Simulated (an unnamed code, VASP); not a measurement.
One calculation of Zn2CdSe3, two programs

The input INCAR:

```
SYSTEM = Zn2CdSe3
  PREC = Accurate
  ENCUT = 600
  EDIFF = 1E-7
  ISMEAR = 0
  SIGMA = 0.1
  LREAL = .FALSE.
  LASPH = .TRUE.
  NELM = 80
  ALGO = Normal
  ISIF = 3
  LWAVE = .FALSE.
  LCHARG = .FALSE.
  GGA = PE
  IBRION = 2
  NSW = 80
  EDIFFG = -0.025
  KPAR = 4
```

The input KPOINTS:

```
Automatic mesh
0
G
  6 6 1
  0 0 0
```

POSCAR

```
Zn2CdSe3
1.0
    4.2459077252     -0.0880854074      0.0451458328
   -2.1992380631      3.6614343746     -0.0947893073
    0.2240234895     -0.4137909969     20.4417637087
Zn Cd Se
4 2 6
Direct
    0.0176216403     -0.0167795685      0.1535252932
   -0.0435039788     -0.0331916390      0.8379918766
    0.6466150518      0.3744290537      0.6761714417
    0.6417235129      0.3723315582      1.0056325793
   -0.0609068015      0.0302435117      0.5088520391
    0.6776741556      0.3722086553      0.3246098881
   -0.0481495614     -0.0549612946      0.2679967977
    0.0220665057     -0.0263141255      0.6375252551
   -0.0182278185     -0.0343132292      0.9587499885
    0.7123165592      0.3115570696      0.1249805876
    0.7552577186      0.3359568427      0.4578044564
    0.6975130161      0.3688331655      0.7978817967
```

Input for the unnamed code:

```yaml
crystal:
  lattice:
    - [4.2459077252, -0.0880854074, 0.0451458328]
    - [-2.1992380631, 3.6614343746, -0.0947893073]
    - [0.2240234895, -0.4137909969, 20.4417637087]
  atoms:
    - { symbol: Zn, position: [0.0176216403, -0.0167795685, 0.1535252932] }
    - { symbol: Zn, position: [-0.0435039788, -0.033191639, 0.8379918766] }
    - { symbol: Zn, position: [0.6466150518, 0.3744290537, 0.6761714417] }
    - { symbol: Zn, position: [0.6417235129, 0.3723315582, 1.0056325793] }
    - { symbol: Cd, position: [-0.0609068015, 0.0302435117, 0.5088520391] }
    - { symbol: Cd, position: [0.6776741556, 0.3722086553, 0.3246098881] }
    - { symbol: Se, position: [-0.0481495614, -0.0549612946, 0.2679967977] }
    - { symbol: Se, position: [0.0220665057, -0.0263141255, 0.6375252551] }
    - { symbol: Se, position: [-0.0182278185, -0.0343132292, 0.9587499885] }
    - { symbol: Se, position: [0.7123165592, 0.3115570696, 0.1249805876] }
    - { symbol: Se, position: [0.7552577186, 0.3359568427, 0.4578044564] }
    - { symbol: Se, position: [0.6975130161, 0.3688331655, 0.7978817967] }
basis:
  ecutwfc: 420
kpoints:
  mp_grid: { grid: [6, 6, 1] }
hamiltonian:
  xc: pbe
scf:
  occupations: { method: gaussian, width: 0.1 }
  lower_state_search: "off"
output:
  forces: true
  stress: true
  eigenvalues: true
relax:
  adjacent_minimum: "off"
  f_tol: 0.025
  max_steps: 60
  cell: { stress_tol: 0.25 }
```

Change from the starting cell: cell x1, atoms moved at random (sigma 0.15 Å) and cell strained at random (1.5 %), then relaxed without symmetry.

Alike in both runs: task relaxation of cell and atoms; functional PBE; k mesh 6 × 6 × 1; occupations gaussian, width 0.1 eV; no spin polarisation.

|  | VASP | unnamed code |
| --- | --- | --- |
| version | VASP 6.6.1 | unnamed code |
| potentials or method | VASP PAW PBE potentials, release 64 (Zn, Cd, Se) | scalar-relativistic, plane waves, PAW |
| plane-wave cutoff (eV) | 600 | 420 |
| valence electrons in the cell | 108 | 184 |

```csv
,VASP,unnamed code,unnamed code less VASP
"gap on the k mesh at the Fermi level, each at its own relaxed structure (eV)",0.65,0.67,+0.026
relaxed volume (Å³/atom),25.65,25.55,-0.092
relaxed length of the cell vector where the two differ most in proportion (Å),4.155,4.148,-0.0076
```

VASP's potentials hold 108 valence electrons a cell and the unnamed code's 184, so a difference there can come from the potentials and not from the codes.

Cost of the runs:

- unnamed code: 148 s of wall time on 4 threads of an Arm Neoverse V2, started by `dft run input.yaml --threads 4 --pin off --max-ram 8192MiB --backend cpu --events-out ev --progress --plain --runs-dir out`.

Each time is that of a single run on a host shared with other jobs, which can slow it. The unnamed code's time covers its whole relaxation, of 6 steps. The unnamed code was a development build.
